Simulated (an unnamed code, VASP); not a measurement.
**V in VASP and in the unnamed code**

The input INCAR:

```
PREC     = Accurate       # precision mode
ENCUT    = 520            # plane-wave cutoff, eV
EDIFF    = 1E-8           # SCF threshold, eV
ISMEAR   = -1             # smearing method
SIGMA    = 0.05           # smearing width, eV
LREAL    = F              # projectors in reciprocal space
LASPH    = T              # aspherical terms in the spheres
NELM     = 150            # most SCF steps
ALGO     = Normal         # electronic algorithm
ISIF     = 2              # what is computed and relaxed
LWAVE    = F              # write WAVECAR
LCHARG   = F              # write CHGCAR
ISPIN    = 2              # spin polarisation
MAGMOM   = 1.5            # initial moments
LORBIT   = 11             # projections on sites
LMAXMIX  = 4              # l up to which the mixer works
GGA      = PE             # functional
LEFG     = T            
NBANDS   = 16             # bands
```

Contents of KPOINTS:

```
regular mesh
0
Gamma
  16 16 16
```

Contents of POSCAR:

```
V
1.0
    0.0000000000      1.9260710962      1.9260710962
    1.9260710962      0.0000000000      1.9260710962
    1.9260710962      1.9260710962      0.0000000000
V
1
Direct
    0.0000000000      0.0000000000      0.0000000000
```

Input for the unnamed code:

```yaml
crystal:
  lattice:
    - [0.0, 1.9260710962, 1.9260710962]
    - [1.9260710962, 0.0, 1.9260710962]
    - [1.9260710962, 1.9260710962, 0.0]
  atoms:
    - { symbol: V, position: [0.0, 0.0, 0.0], spin: 1.5 }
magnetization:
  spin_polarized: true
kpoints:
  mp_grid: { grid: [16, 16, 16] }
scf:
  occupations: { method: fermi_dirac, width: 0.05 }
hamiltonian:
  xc: pbe
  pseudopotentials: { kind: paw }
output:
  forces: true
  stress: true
  eigenvalues: true
  efg: { contact_densities: true }
```

Change from the starting cell: volume scaled by 1.05, PAW files.

Alike in both runs: task electric field gradients; functional PBE; k mesh 16 × 16 × 16; occupations fermi-dirac, width 0.05 eV; collinear spin.

|  | VASP | unnamed code |
| --- | --- | --- |
| version | VASP 6.6.1 | unnamed code |
| potentials or method | VASP PAW PBE potentials, release 64 (V_sv) | PAW with the unnamed code's default frozen-core files, scalar-relativistic |
| plane-wave cutoff (eV) | 520 | 420 |
| valence electrons in the cell | 13 | 13 |

The unnamed code gave:

* pressure (GPa): -4.6
* net moment per atom (μB): 0.00

Task: What did VASP give for the same quantities?

Result: Pressure (GPa): -4.4; net moment per atom (μB): 0.00.

With one functional, cell and mesh, what is left measures potentials, basis and numerics. The unnamed code's warnings: seeded moment not kept.

Cost of the runs:

- unnamed code: 4.5 s of wall time on 1 thread of an Intel Xeon 6975P-C (Granite Rapids), started by `dft run input.yaml --threads 1 --pin off --max-ram 3072MiB --backend cpu --events-out ev --progress --plain --runs-dir out`.

Each time is that of a single run on a shared host, so it is rough. A time includes anything else that the run computed. The unnamed code was a development build. These times show the scale of the cost.
